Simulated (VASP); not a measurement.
# WS2 (Tungstenite) (P6_3/mmc) in VASP: settings compared, part 2 of 2

VASP 6.6.1. Earlier steps stand in the parts before.

**3. Relaxation of cell and atoms, revPBE+D3(BJ)**

This run uses another cell than the first one, of 18.24 Å³/atom, 1.093 times its volume.

INCAR

```
SYSTEM = WS2
ALGO     = Normal         ! electronic algorithm
EDIFF    = 1E-6           ! SCF threshold, eV
EDIFFG   = -0.01          ! ionic threshold
ENCUT    = 600            ! plane-wave cutoff, eV
GGA      = RE             ! functional
IBRION   = 2              ! ionic algorithm
ISIF     = 3              ! what is computed and relaxed
ISMEAR   = -1             ! smearing method
IVDW     = 12             ! dispersion correction
LASPH    = .TRUE.         ! aspherical terms in the spheres
LCHARG   = .FALSE.        ! write CHGCAR
LREAL    = .FALSE.        ! projectors in reciprocal space
LWAVE    = .FALSE.        ! write WAVECAR
NELM     = 100            ! most SCF steps
NSW      = 60             ! ionic steps
PREC     = Accurate       ! precision mode
SIGMA    = 0.05           ! smearing width, eV
```

KPOINTS

```
k-points
0
G
  10 10 3
  0 0 0
```

POSCAR

```
WS2
1.0
    3.1800000000      0.0000000000      0.0000000000
   -1.5900000000      2.7539607840      0.0000000000
    0.0000000000      0.0000000000     12.5000000000
W S
2 4
Direct
    0.6666666667      0.3333333333      0.7500000000
    0.3333333333      0.6666666667      0.2500000000
    0.6666666667      0.3333333333      0.3750000000
    0.3333333333      0.6666666667      0.8750000000
    0.6666666667      0.3333333333      0.1250000000
    0.3333333333      0.6666666667      0.6250000000
```

Potentials or basis: VASP PAW PBE potentials, release 64 (W_sv, S).

The run is started by

```sh
cat potpaw_PBE.64/W_sv/POTCAR potpaw_PBE.64/S/POTCAR > POTCAR
mpirun -np 1 vasp_std > vasp.out
```

Run time: 14 min. Hardware: 1 thread of Intel Xeon Platinum 8488C (Sapphire Rapids), shared host; peak memory 0.36 GiB.

Results (log left out):

| Quantity | Value |
| --- | --- |
| Free energy | -50.0451 eV |
| Relaxed volume | 16.68 Å³/atom |
| Relaxed cell | a = 3.135 Å, b = 3.135 Å, c = 11.761 Å, α = 90.00°, β = 90.00°, γ = 120.00° |
| Space group after relaxing (to 0.05 Å) | P6_3/mmc (No. 194) |
| Energy gained by relaxing | 24.3 meV/atom |
| Ionic steps | 13 |
| Pressure after relaxing | 0.0 GPa |
| Band gap on the k mesh | 0.82 eV, indirect (least direct gap 2.13 eV) |
| Dispersion energy per atom | -0.883 eV |

Forces in eV/Å, atoms in the order of the input:
```
W    0.000  0.000  0.000
W    0.000  0.000  0.000
S    0.000  0.000 -0.003
S    0.000  0.000 -0.003
S    0.000  0.000  0.003
S    0.000  0.000  0.003
```

The path:
| step | energy change (eV) | largest force (eV/Å) | pressure (GPa) | volume (Å³) |
| --- | --- | --- | --- | --- |
| 1 | 0.0000 | 0.1988 | -3.31 | 109.47 |
| 2 | -0.0026 | 0.9030 | 4.84 | 103.61 |
| 3 | -0.0361 | 0.5478 | 0.62 | 106.43 |
| 4 | -0.0664 | 0.1102 | -0.29 | 105.04 |
| 5 | -0.0665 | 0.0807 | -0.36 | 104.94 |
| 6 | -0.1005 | 0.0737 | -0.23 | 103.51 |
| 7 | -0.1446 | 0.0435 | 0.54 | 100.01 |
| 8 | -0.1448 | 0.0358 | 0.65 | 99.65 |
| 9 | -0.1449 | 0.0383 | 0.62 | 99.76 |
| 10 | -0.1389 | 0.2170 | -1.88 | 100.91 |
| 11 | -0.1455 | 0.0247 | 0.00 | 100.04 |
| 12 | -0.1456 | 0.0128 | 0.02 | 100.11 |
| 13 | -0.1457 | 0.0025 | -0.02 | 100.08 |

Final structure:
```
CELL_PARAMETERS angstrom
3.13456 0.00000 0.00000
-1.56728 2.71461 0.00000
0.00000 0.00000 11.76131
ATOMIC_POSITIONS crystal
W 0.66667 0.33333 0.75000
W 0.33333 0.66667 0.25000
S 0.66667 0.33333 0.38416
S 0.33333 0.66667 0.88416
S 0.66667 0.33333 0.11584
S 0.33333 0.66667 0.61584
```

Levels at points of the mesh, in eV from the valence-band top:
```csv
k point,band 23,band 24,band 25,band 26,band 27,band 28,band 29,band 30
"(0.00, 0.00, 0.00)",-2.26,-1.47,-1.24,0.00,2.13,2.13,2.19,2.19
"(0.50, 0.00, 0.00)",-2.19,-1.97,-1.81,-1.66,2.27,2.34,2.46,2.91
```

Caveat: the PAW data sets were made with another functional, which shifts forces and pressure a little; spin-orbit coupling is left out, which moves the levels of the heavy elements. A k mesh can miss the band edges.

**4. Single point, PBE+U**

This run uses another cell than the first one, of 21.81 Å³/atom, 1.307 times its volume.

INCAR

```
SYSTEM = WS2
ALGO = Normal
EDIFF = 1E-7
ENCUT = 520
GGA = PE
ISIF = 2
ISMEAR = -1
LASPH = .True.
LCHARG = .True.
LDAU = .True.
LDAUJ = 0 0
LDAUL = 2 -1
LDAUPRINT = 1
LDAUTYPE = 2
LDAUU = 5.3 0
LELF = .True.
LMAXMIX = 4
LREAL = .False.
LVHAR = .True.
LWAVE = .False.
NBANDS = 35
NELM = 150
PREC = Accurate
SIGMA = 0.05
```

KPOINTS

```
k-points
0
Gamma
  10 10 3
  0 0 0
```

POSCAR

```
WS2
1.0
    3.1951057259      0.0000000000      0.0000000000
   -1.5975528629      2.7670427264      0.0000000000
    0.0000000000      0.0000000000     14.8027057540
W S
2 4
Direct
    0.6666666667      0.3333333333      0.7500000000
    0.3333333333      0.6666666667      0.2500000000
    0.6666666667      0.3333333333      0.3560627639
    0.3333333333      0.6666666667      0.8560627639
    0.6666666667      0.3333333333      0.1439372361
    0.3333333333      0.6666666667      0.6439372361
```

The run is started by

```sh
cat potpaw_PBE.64/W_sv/POTCAR potpaw_PBE.64/S/POTCAR > POTCAR
mpirun -np 1 vasp_std > vasp.out
```

It took 1.7 min on 1 thread of Intel Xeon Platinum 8488C (Sapphire Rapids), shared host; peak memory 0.29 GiB.

Results (log left out):

```
Free energy            : -35.6113 eV
Pressure               : 3.1 GPa
Largest force          : 0.478 eV/Å
Band gap on the k mesh : 1.74 eV, indirect (least direct gap 2.03 eV)
```

Forces on the atoms (eV/Å):
```
W    0.000  0.000  0.000
W    0.000  0.000  0.000
S    0.000  0.000  0.478
S    0.000  0.000  0.478
S    0.000  0.000 -0.478
S    0.000  0.000 -0.478
```

Stress tensor (GPa, compression positive):
```
2.90 0.00 0.00
0.00 2.90 0.00
0.00 0.00 3.62
```

Levels at points of the mesh, in eV from the valence-band top:
```tsv
k point	band 23	band 24	band 25	band 26	band 27	band 28	band 29	band 30
(0.00, 0.00, 0.00)	-1.73	-1.73	-0.42	0.00	2.73	2.73	2.73	2.73
(0.50, 0.00, 0.00)	-1.60	-1.59	-1.23	-1.21	2.77	2.78	3.07	3.12
```

Eigenvalues of the final occupation matrices:
```csv
site,spin,trace,eigenvalues
site 1 d,1,1.62,0.31 0.31 0.32 0.32 0.36
site 1 d,2,1.62,0.31 0.31 0.32 0.32 0.36
site 2 d,1,1.62,0.31 0.31 0.32 0.32 0.36
site 2 d,2,1.62,0.31 0.31 0.32 0.32 0.36
```

Caveat: spin-orbit coupling is left out, which moves the levels of the heavy elements; this functional lacks dispersion, which binds the layers, so the pressure and a relaxed spacing across them are unreliable.

**5. Single point, PBEsol**

This run uses another cell than the first one, of 18.14 Å³/atom, 1.086 times its volume.

INCAR

```
PREC = Accurate
ENCUT = 520
EDIFF = 1E-6
ISMEAR = -1
SIGMA = 0.05
LREAL = False
LASPH = True
NELM = 60
ALGO = Normal
ISIF = 2
LWAVE = False
LCHARG = False
GGA = PS
NBANDS = 35
```

KPOINTS

```
regular mesh
0
Gamma
  10 10 3
```

POSCAR

```
WS2
1.0
    3.1461901547      0.0000000000      0.0000000000
   -1.5730950774      2.7246805991      0.0000000000
    0.0000000000      0.0000000000     12.6939944549
W S
2 4
Direct
    0.6666666667      0.3333333333      0.7500000000
    0.3333333333      0.6666666667      0.2500000000
    0.6666666667      0.3333333333      0.3734926254
    0.3333333333      0.6666666667      0.8734926254
    0.6666666667      0.3333333333      0.1265073746
    0.3333333333      0.6666666667      0.6265073746
```

The run is started by

```sh
cat potpaw_PBE.64/W_sv/POTCAR potpaw_PBE.64/S/POTCAR > POTCAR
mpirun -np 1 vasp_std > vasp.out
```

Run time: 55 s. Hardware: 1 thread of Intel Xeon Platinum 8488C (Sapphire Rapids), shared host; peak memory 0.26 GiB.

The run converged. Its results:

* Free energy: -50.5543 eV
* Pressure: 0.1 GPa
* Largest force: 0.019 eV/Å
* Band gap on the k mesh: 1.19 eV, indirect (least direct gap 2.20 eV)

Forces on the atoms (eV/Å):
```
W    0.000  0.000  0.000
W    0.000  0.000  0.000
S    0.000  0.000  0.019
S    0.000  0.000  0.019
S    0.000  0.000 -0.019
S    0.000  0.000 -0.019
```

Levels at points of the mesh, in eV from the valence-band top:
```csv
k point,band 22,band 23,band 24,band 25,band 26,band 27,band 28,band 29,band 30,band 31
"(0.00, 0.00, 0.00)",-2.07,-2.07,-1.64,-1.12,0.00,2.46,2.46,2.47,2.47,2.58
"(0.50, 0.00, 0.00)",-2.67,-1.78,-1.64,-1.57,-1.45,2.47,2.50,2.75,3.03,3.25
```

Caveat: the PAW data sets were made with another functional, which shifts forces and pressure a little; spin-orbit coupling is left out, which moves the levels of the heavy elements; this functional lacks dispersion, which binds the layers, so the pressure and a relaxed spacing across them are unreliable. A k mesh can miss the band edges.

**6. The runs side by side**

```csv
task,level,U,cell,cutoff (eV),gap on the mesh (eV),pressure (GPa),largest force (eV/Å)
single point,revPBE+D3(BJ),-,"a = 3.135, b = 3.135, c = 11.769 Å, angles 90.0, 90.0, 120.0°, 6 atoms",520,0.82,-0.1,0.01
relaxation of cell and atoms,revPBE+D3(BJ),-,"relaxed from a = 3.180, b = 3.180, c = 12.500 Å, angles 90.0, 90.0, 120.0°, 6 atoms",600,0.82,0.0,-
single point,PBE+U,W d U = 5.3 eV,"a = 3.195, b = 3.195, c = 14.803 Å, angles 90.0, 90.0, 120.0°, 6 atoms",520,1.74,3.1,0.48
single point,PBEsol,-,"a = 3.146, b = 3.146, c = 12.694 Å, angles 90.0, 90.0, 120.0°, 6 atoms",520,1.19,0.1,0.02
```

Alike in all rows: potentials or basis VASP PAW PBE potentials, release 64 (W_sv, S); no spin polarisation; k mesh 10 × 10 × 3; smearing fermi-dirac 0.05 eV.

Caveats: spin-orbit coupling is left out, which moves the levels of the heavy elements; the PAW data sets were made with another functional, which shifts forces and pressure a little (some runs); this functional lacks dispersion, which binds the layers, so the pressure and a relaxed spacing across them are unreliable (some runs).

Total energies depend on the potentials used, so only differences within one code and one set of settings carry meaning.
